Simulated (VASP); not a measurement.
Input of a VASP 6.6.1 run:

Contents of POSCAR:

```
KF
1.0
    4.3504521506      0.0000000000      0.0000000000
   -2.1752260753      3.7676020804      0.0000000000
    0.0000000000      0.0000000000      5.3325079667
K F
2 2
Direct
    0.3333333333      0.6666666667     -0.0625000000
    0.6666666667      0.3333333333      0.4375000000
    0.3333333333      0.6666666667      0.4375000000
    0.6666666667      0.3333333333      0.9375000000
```

Contents of INCAR.step1:

```
PREC = Accurate
ENCUT = 520
ISMEAR = 0
SIGMA = 0.01
LREAL = False
LASPH = True
NELM = 60
NBANDS = 24
GGA = PE
ALGO = Normal
EDIFF = 1E-4
LWAVE = True
LCHARG = False
```

File INCAR.step2:

```
PREC = Accurate
ENCUT = 520
EDIFF = 1E-7
ISMEAR = 0
SIGMA = 0.01
LREAL = False
LASPH = True
NELM = 60
ALGO = Normal
ISIF = 2
LWAVE = False
LCHARG = True
METAGGA = R2SCAN
LMIXTAU = True
LELF = True
LVHAR = True
NBANDS = 24
ISTART = 1
```

File KPOINTS:

```
regular mesh
0
Gamma
  6 6 6
```

Potentials or basis: VASP PAW PBE potentials, release 64 (K_sv, F).

Command:

```sh
$ cat potpaw_PBE.64/K_sv/POTCAR potpaw_PBE.64/F/POTCAR > POTCAR
$ cp INCAR.step1 INCAR
$ mpirun -np 1 vasp_std > vasp.out
$ cp INCAR.step2 INCAR
$ mpirun -np 1 vasp_std > vasp.out
```

**Question.** Predict the pressure.

**Answer.** 1.5 GPa.

**Question.** Estimate the band gap on the k mesh.

**Answer.** 6.14 eV (least direct gap 6.15 eV).

Stress tensor (GPa, compression positive):
```
 2.31  0.00  0.00
 0.00  2.31  0.00
 0.00  0.00 -0.03
```

Caveat: the cell differs from its parent crystal (epitaxial xy strain -3.0%); the structure was generated, so it needn't be the stable form of KF; the PAW data sets were made with another functional, which shifts forces and pressure a little. A k mesh can miss the band edges.

Time and hardware: the r2SCAN single point behind this (4 atoms in its input) took 2.2 min of wall time on one MPI rank of Intel Xeon Platinum 8488C (Sapphire Rapids). The host was shared, so the time is rough.
